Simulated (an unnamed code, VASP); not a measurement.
Two plane-wave programs on AlN

```
CELL_PARAMETERS angstrom
-1.65675 2.86957 0.00000
0.00000 0.00000 4.18746
4.97025 2.86957 0.00000
ATOMIC_POSITIONS crystal
Al 0.56213 0.75000 0.06062
Al 0.00000 0.75000 0.66667
Al 0.00000 0.25000 0.33333
Al 0.50000 0.25000 0.83333
N 0.50000 0.25000 0.16667
N 0.00000 0.25000 0.66667
N 0.00000 0.75000 0.33333
N 0.50000 0.75000 0.83333
```

Alike in both runs: task single point; functional PBE; k mesh 8 × 6 × 4; occupations gaussian, width 0.05 eV; no spin polarisation.

|  | VASP | unnamed code |
| --- | --- | --- |
| version | VASP 6.6.1 | unnamed code |
| potentials or method | VASP PAW PBE potentials, release 64 (Al, N) | scalar-relativistic, plane waves, PAW |
| plane-wave cutoff (eV) | 520 | 420 |
| valence electrons in the cell | 32 | 32 |

```tsv
	VASP	unnamed code	unnamed code less VASP
gap on the k mesh at the Fermi level (eV)	1.27	1.26	-0.010
least direct gap on the mesh (eV)	1.33	1.32	-0.011
rms of the force components (eV/Å)	10.880	11.056	+0.1766
```

Atom by atom the forces differ by 0.178 eV/Å (rms over components).

Run times:

|  | VASP | unnamed code |
| --- | --- | --- |
| wall time | not given | 13 s |
| run on | 1 core | 2 threads |
| processor | AMD EPYC 9R45 (Zen 5) | Arm Neoverse N1 |
| launch command | `mpirun -np 1 vasp_std > vasp.out` | `dft run input.yaml --threads 2 --pin off --max-ram 4096MiB --backend cpu --events-out ev --progress --plain --runs-dir out` |

Each time is that of a single run on a shared host, so it is rough. A time includes anything else that the run computed. The unnamed code was a development build. These times show the scale of the cost.
